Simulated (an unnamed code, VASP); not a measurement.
## One calculation of GaC18, two programs

```
C Ga
1.0
     7.39800    0.00000    0.00000
    -3.69900    6.40686    0.00000
     0.00000    0.00000   12.00000
C Ga
18 1
Cartesian
  0.0000 0.0000 1.0000
  1.2330 0.7119 1.0000
  -1.2330 2.1356 1.0000
  0.0000 2.8475 1.0000
  -2.4660 4.2712 1.0000
  -1.2330 4.9831 1.0000
  2.4660 0.0000 1.0000
  3.6990 0.7119 1.0000
  1.2330 2.1356 1.0000
  2.4660 2.8475 1.0000
  0.0000 4.2712 1.0000
  1.2330 4.9831 1.0000
  4.9320 0.0000 1.0000
  6.1650 0.7119 1.0000
  3.6990 2.1356 1.0000
  4.9320 2.8475 1.0000
  2.4660 4.2712 1.0000
  3.6990 4.9831 1.0000
  -1.9706 5.4780 2.8200
```

Alike in both runs: task relaxation of the atoms; functional PBE; k mesh 2 × 2 × 1; occupations gaussian, width 0.05 eV; collinear spin.

|  | VASP | unnamed code |
| --- | --- | --- |
| version | VASP 6.6.1 | unnamed code |
| potentials or method | VASP PAW PBE potentials, release 64 (C, Ga_d) | scalar-relativistic, plane waves, PAW |
| plane-wave cutoff (eV) | 520 | 420 |
| valence electrons in the cell | 85 | 85 |

```tsv
	VASP	unnamed code	unnamed code less VASP
net moment per atom (μB)	0.00	0.00	0.000
```

The unnamed code's warnings: filled band counts differ across k points, seeded moment not kept.

The k mesh is coarse, so the values compare programs but aren't converged.

Run times:

|  | VASP | unnamed code |
| --- | --- | --- |
| wall time | not given | 31 s |
| run on | 4 cores (one MPI rank each) | 2 threads |
| processor | Intel Xeon 6975P-C (Granite Rapids) | Intel Xeon 6975P-C (Granite Rapids) |
| launch command | `mpirun -np 4 vasp_std > vasp.out` | `dft run input.yaml --threads 2 --pin off --max-ram 5120MiB --backend cpu --events-out ev --progress --plain --runs-dir out` |

Each time is that of a single run on a shared host, so it is rough. The unnamed code's time covers its whole relaxation, of 6 steps. The unnamed code was a development build.
